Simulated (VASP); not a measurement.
# SnO2 (P4_2/mnm) in VASP: single point with PBE

Aim: the single point of SnO2 with PBE.

Program: VASP 6.6.1. These are calculated values, not measurements. Logs are shortened: lines on timing, memory, paths and dates and some standing lists are left out, and cuts for length are marked.

### Step 1. The cell of the first run

The structure is tetragonal, space group P4_2/mnm (No. 136). Conventional cell: a = 4.738 Å, b = 4.738 Å, c = 3.187 Å, α = 90.00°, β = 90.00°, γ = 90.00°. Sn (site symmetry mmm) has 6 O at 2.05 to 2.06 Å within 2.7 Å. O (site symmetry m2m) has 3 Sn at 2.05 to 2.06 Å and 1 O at 2.59 Å within 2.7 Å.

### Step 2. Single point, PBE

File INCAR:

```
SYSTEM = SnO2
PREC = Accurate ; ENCUT = 600
EDIFF = 1E-6 ; ISMEAR = 0
SIGMA = 0.01 ; LREAL = .FALSE.
LASPH = .TRUE. ; NELM = 120
ALGO = Normal ; ISIF = 2
LWAVE = .FALSE. ; LCHARG = .FALSE.
GGA = PE ; NBANDS = 35
GGA_COMPAT = .FALSE.
```

File KPOINTS:

```
Automatic mesh
0
G
  4 4 5
  0 0 0
```

File POSCAR:

```
SnO2
1.0
    4.7380000000      0.0000000000      0.0000000000
    0.0000000000      4.7380000000      0.0000000000
    0.0000000000      0.0000000000      3.1865000000
Sn O
2 4
Direct
    0.0000000000      0.0000000000      0.0000000000
    0.5000000000      0.5000000000      0.5000000000
    0.3071000000      0.3071000000      0.0000000000
    0.1929000000      0.8071000000      0.5000000000
    0.6929000000      0.6929000000      0.0000000000
    0.8071000000      0.1929000000      0.5000000000
```

Potentials or basis: VASP PAW PBE potentials, release 64 (Sn_d, O).

Run with:

```sh
$ cat potpaw_PBE.64/Sn_d/POTCAR potpaw_PBE.64/O/POTCAR > POTCAR
$ mpirun -np 1 vasp_std > vasp.out
```

OUTCAR:

```text
SYSTEM = SnO2
   PREC = Accurate
   ENCUT = 600
   EDIFF = 1E-6
   ISMEAR = 0
   LREAL = .FALSE.
   LASPH = .TRUE.
   NELM = 120
   ISIF = 2
   GGA = PE

 ion  position               nearest neighbor table
   1  0.000  0.000  0.000-   4 2.05   6 2.05   4 2.05   6 2.05   5 2.06   3 2.06   2 3.71   2 3.71
                             2 3.71   2 3.71   2 3.71   2 3.71   2 3.71   2 3.71
   2  0.500  0.500  0.500-   3 2.05   5 2.05   3 2.05   5 2.05   4 2.06   6 2.06   1 3.71   1 3.71
                             1 3.71   1 3.71   1 3.71   1 3.71   1 3.71   1 3.71
   3  0.307  0.307  0.000-   2 2.05   2 2.05   1 2.06
   4  0.193  0.807  0.500-   1 2.05   1 2.05   2 2.06
   5  0.693  0.693  0.000-   2 2.05   2 2.05   1 2.06
   6  0.807  0.193  0.500-   1 2.05   1 2.05   2 2.06

  LATTYP: Found a simple tetragonal cell.
 ALAT       =     4.7380000000
 C/A-ratio  =     0.6725411566

  Lattice vectors:

 A1 = (   4.7380000000,   0.0000000000,   0.0000000000)
 A2 = (   0.0000000000,   4.7380000000,   0.0000000000)
 A3 = (   0.0000000000,   0.0000000000,   3.1865000000)

Analysis of symmetry for initial positions (statically):
=====================================================================
 Subroutine PRICEL returns:
 Original cell was already a primitive cell.

 Routine SETGRP: Setting up the symmetry group for a
 simple tetragonal supercell.

 Subroutine GETGRP returns: Found 16 space group operations
 (whereof  8 operations were pure point group operations)
 out of a pool of 16 trial point group operations.

The static configuration has the point symmetry D_2h.
 The point group associated with its full space group is D_4h.

Analysis of symmetry for dynamics (positions and initial velocities):
=====================================================================
 Subroutine PRICEL returns:
 Original cell was already a primitive cell.

 Routine SETGRP: Setting up the symmetry group for a
 simple tetragonal supercell.

 Subroutine GETGRP returns: Found 16 space group operations
 (whereof  8 operations were pure point group operations)
 out of a pool of 16 trial point group operations.

The dynamic configuration has the point symmetry D_2h.
 The point group associated with its full space group is D_4h.

 Subroutine INISYM returns: Found 16 space group operations
 (whereof  8 operations are pure point group operations),
 and found     1 'primitive' translations

----------------------------------------------------------------------------------------

                                     Primitive cell

  volume of cell :      71.5326

  direct lattice vectors                    reciprocal lattice vectors
     4.738000000  0.000000000  0.000000000     0.211059519  0.000000000  0.000000000
     0.000000000  4.738000000  0.000000000     0.000000000  0.211059519  0.000000000
     0.000000000  0.000000000  3.186500000     0.000000000  0.000000000  0.313823945

  length of vectors
     4.738000000  4.738000000  3.186500000     0.211059519  0.211059519  0.313823945

  position of ions in fractional coordinates (direct lattice)
     0.000000000  0.000000000  0.000000000
     0.500000000  0.500000000  0.500000000
     0.307100000  0.307100000  0.000000000
     0.192900000  0.807100000  0.500000000
     0.692900000  0.692900000  0.000000000
     0.807100000  0.192900000  0.500000000

  ion indices of the primitive-cell ions
   primitive index   ion index
                 1           1
                 2           2
                 3           3
                 4           4
                 5           5
                 6           6

----------------------------------------------------------------------------------------

 KPOINTS: Automatic mesh

Automatic generation of k-mesh.
 Grid dimensions read from file:
 generate k-points for:    4    4    5

 Generating k-lattice:

  Cartesian coordinates                     Fractional coordinates (reciprocal lattice)
     0.052764880  0.000000000  0.000000000     0.250000000  0.000000000  0.000000000
     0.000000000  0.052764880  0.000000000     0.000000000  0.250000000  0.000000000
     0.000000000  0.000000000  0.062764789     0.000000000  0.000000000  0.200000000

  Length of vectors
     0.052764880  0.052764880  0.062764789

  Shift w.r.t. Gamma in fractional coordinates (k-lattice)
     0.000000000  0.000000000  0.000000000

 Subroutine IBZKPT returns following result:
 ===========================================

 Found     18 irreducible k-points:

 Following reciprocal coordinates:
            Coordinates               Weight
  0.000000  0.000000  0.000000      1.000000
  0.250000  0.000000  0.000000      4.000000
  0.500000  0.000000  0.000000      2.000000
  0.250000  0.250000  0.000000      4.000000
  0.500000  0.250000  0.000000      4.000000
  0.500000  0.500000  0.000000      1.000000
[... 10 lines left out ...]
  0.500000  0.250000  0.400000      8.000000
  0.500000  0.500000  0.400000      2.000000
   k-points           NKPTS =     18   k-points in BZ     NKDIM =     18   number of bands    NBANDS=     35
   number of dos      NEDOS =    301   number of ions     NIONS =      6
   total plane-waves  NPLWV =  44800
   dimension x,y,z NGX =    40 NGY =   40 NGZ =   28
   dimension x,y,z NGXF=    80 NGYF=   80 NGZF=   56
   ions per type =               2   4
   NGX,Y,Z   is equivalent  to a cutoff of  14.04, 14.04, 14.61 a.u.
   NGXF,Y,Z  is equivalent  to a cutoff of  28.07, 28.07, 29.22 a.u.
 SYSTEM =  SnO2
   PREC   = accura    normal or accurate (medium, high low for compatibility)
   ISTART =      0    job   : 0-new  1-cont  2-samecut
   ICHARG =      2    charge: 1-file 2-atom 10-const
   ISPIN  =      1    spin polarized calculation?
   LNONCOLLINEAR =      F non collinear calculations
   LSORBIT =      F    spin-orbit coupling
   LASPH  =      T    aspherical Exc in radial PAW
   ENCUT  =  600.0 eV  44.10 Ry    6.64 a.u.   9.46  9.46  6.36*2*pi/ulx,y,z
   NELM   =    120;   NELMIN=  2; NELMDL= -5     # of ELM steps
   EDIFF  = 0.1E-05   stopping-criterion for ELM
   LREAL  =      F    real-space projection
   EDIFFG = 0.1E-04   stopping-criterion for IOM
   NSW    =      0    number of steps for IOM
   IBRION =     -1    ionic relax: 0-MD 1-quasi-New 2-CG
   NFREE  =      0    steps in history (QN), initial steepest desc. (CG)
   ISIF   =      2    stress and relaxation
   ISYM   =      2    0-nonsym 1-usesym 2-fastsym
   POTIM  = 0.5000    time-step for ionic-motion
   TEBEG  =    0.0;   TEEND  =   0.0 temperature during run
   PSTRESS=    0.0 pullay stress
   NELECT =      52.0000    total number of electrons
   NUPDOWN=      -1.0000    fix difference up-down
   EMIN   =  10.00;   EMAX   =-10.00  energy-range for DOS
   EFERMI =   0.00;   METHOD = LEGACY
   ISMEAR =     0;   SIGMA  =   0.01  broadening in eV -4-tet -1-fermi 0-gaus
   EFERMI_NEDOS =   21; number of points for ismear=-14 and -15
   IALGO  =     38    algorithm
   IMIX   =      4    mixing-type and parameters
     AMIX     =   0.40;   BMIX     =  1.00
     AMIX_MAG =   1.60;   BMIX_MAG =  1.00
  volume/ion in A,a.u.               =      11.92        80.45
  Fermi-wavevector in a.u.,A,eV,Ry     =   1.472000  2.781677 29.480903  2.166785
  Thomas-Fermi vector in A             =   2.587068
   LORBIT       =      0    0 simple, 1 ext, 2 COOP (PROOUT), +10 PAW based schemes
   GGA     = PE    functional components
   LHFCALC =     F    Hartree Fock is set to
   AEXX    =    0.0000 exact exchange contribution
   IVDW    =     0    specifies the selected vdW correction
   LEPSILON=     F    determine dielectric tensor
   LRPA    =     F    only Hartree local field effects (RPA)
 non-spin polarized calculation
 Gauss-broadening in eV      SIGMA  =   0.01
  energy-cutoff  :      600.00
  volume of cell :       71.53
 maximum number of plane-waves:      2409
 NGX is ok and might be reduce to    40

 number of electron      52.0000000 magnetization

 Free energy of the ion-electron system (eV)
  ---------------------------------------------------
  ext. energy  EPLUGINS =         0.00000000
  ---------------------------------------------------
  free energy    TOTEN  =       -37.16704916 eV

  energy without entropy =      -37.16704916  energy(sigma->0) =      -37.16704916

 E-fermi :   6.2127     XC(G=0): -11.2573

 val. band max:        6.1421933422   @ k =   0.0000   0.0000   0.0000
 cond. band min:       7.4147215798   @ k =   0.0000   0.0000   0.0000
 fundamental gap:      1.2725282376
 Fermi energy:         6.2127376600

 k-point     1 :       0.0000    0.0000    0.0000
  band No.  band energies     occupation
      1     -14.9642      2.00000
      2     -14.1863      2.00000
      3     -13.9031      2.00000
      4     -13.8810      2.00000
      5     -13.8810      2.00000
      6     -13.8011      2.00000
[... 27 lines left out ...]
     34      18.2519      0.00000
     35      18.7780      0.00000

 k-point     2 :       0.2500    0.0000    0.0000
  band No.  band energies     occupation
      1     -14.8686      2.00000
      2     -14.2994      2.00000
      3     -13.9032      2.00000
      4     -13.8773      2.00000
      5     -13.8771      2.00000
      6     -13.8685      2.00000
[... 27 lines left out ...]
     34      18.3307      0.00000
     35      18.7183      0.00000

 k-point     3 :       0.5000    0.0000    0.0000
  band No.  band energies     occupation
      1     -14.6063      2.00000
      2     -14.6063      2.00000
      3     -13.9012      2.00000
      4     -13.9012      2.00000
      5     -13.8732      2.00000
      6     -13.8732      2.00000
[... 27 lines left out ...]
     34      18.6456      0.00000
     35      18.8230      0.00000
[... 495 lines left out ...]
 k-point    17 :       0.5000    0.2500    0.4000
  band No.  band energies     occupation
      1     -14.7686      2.00000
      2     -14.7686      2.00000
      3     -14.0749      2.00000
      4     -14.0749      2.00000
      5     -13.7374      2.00000
      6     -13.7374      2.00000
[... 27 lines left out ...]
     34      17.8197      0.00000
     35      18.9318      0.00000

 k-point    18 :       0.5000    0.5000    0.4000
  band No.  band energies     occupation
      1     -14.6593      2.00000
      2     -14.6593      2.00000
      3     -14.2555      2.00000
      4     -14.2555      2.00000
      5     -13.7299      2.00000
      6     -13.7299      2.00000
[... 27 lines left out ...]
     34      17.2615      0.00000
     35      19.2889      0.00000

------------------------ aborting loop because EDIFF is reached ----------------------------------------

  FORCE on cell =-STRESS in cart. coord.  units (eV):
  Direction    XX          YY          ZZ          XY          YZ          ZX
  --------------------------------------------------------------------------------------
  -------------------------------------------------------------------------------------
  Total        4.6775574      4.6775574      6.1482946      0.0000000      0.0000000      0.0000000
  in kB      104.7672801    104.7672801    137.7086476      0.0000000      0.0000000      0.0000000
  external PRESSURE =     115.7477360 kB  Pullay stress =       0.0000000 kB

 VOLUME and BASIS-vectors are now :
 -----------------------------------------------------------------------------
  energy-cutoff  :      600.00
  volume of cell :       71.53
      direct lattice vectors                 reciprocal lattice vectors
     4.738000000  0.000000000  0.000000000     0.211059519  0.000000000  0.000000000
     0.000000000  4.738000000  0.000000000     0.000000000  0.211059519  0.000000000
     0.000000000  0.000000000  3.186500000     0.000000000  0.000000000  0.313823945

 POSITION                                       TOTAL-FORCE (eV/Angst)
 -----------------------------------------------------------------------------------
      0.00000      0.00000      0.00000        -0.000000      0.000000      0.000000
      2.36900      2.36900      1.59325        -0.000000      0.000000      0.000000
      1.45504      1.45504      0.00000        -0.207412     -0.207412      0.000000
      0.91396      3.82404      1.59325         0.207412     -0.207412      0.000000
      3.28296      3.28296      0.00000         0.207412      0.207412      0.000000
      3.82404      0.91396      1.59325        -0.207412      0.207412      0.000000
 -----------------------------------------------------------------------------------
    total drift:                               -0.000000     -0.000000      0.000000

  FREE ENERGIE OF THE ION-ELECTRON SYSTEM (eV)
  ---------------------------------------------------
  free  energy   TOTEN  =       -37.1670491577 eV

  energy  without entropy=      -37.1670491577  energy(sigma->0) =      -37.16704916
```

Wall time 61 s (1 thread of Intel Xeon 8481C, shared host); peak memory 0.22 GiB.

What came out:

```
Free energy            : -37.1670 eV
Pressure               : 11.6 GPa
Largest force          : 0.293 eV/Å
Band gap on the k mesh : 1.27 eV
```

Forces on the atoms (eV/Å):
```
Sn   0.000  0.000  0.000
Sn   0.000  0.000  0.000
O   -0.207 -0.207  0.000
O    0.207 -0.207  0.000
O    0.207  0.207  0.000
O   -0.207  0.207  0.000
```

Stress tensor (GPa, compression positive):
```
10.48  0.00  0.00
 0.00 10.48  0.00
 0.00  0.00 13.77
```

Caveat: the cell stands under pressure; spin-orbit coupling is left out, which moves the levels of the heavy elements. Expect the measured gap to be larger: semilocal functionals such as PBE lack the derivative discontinuity.
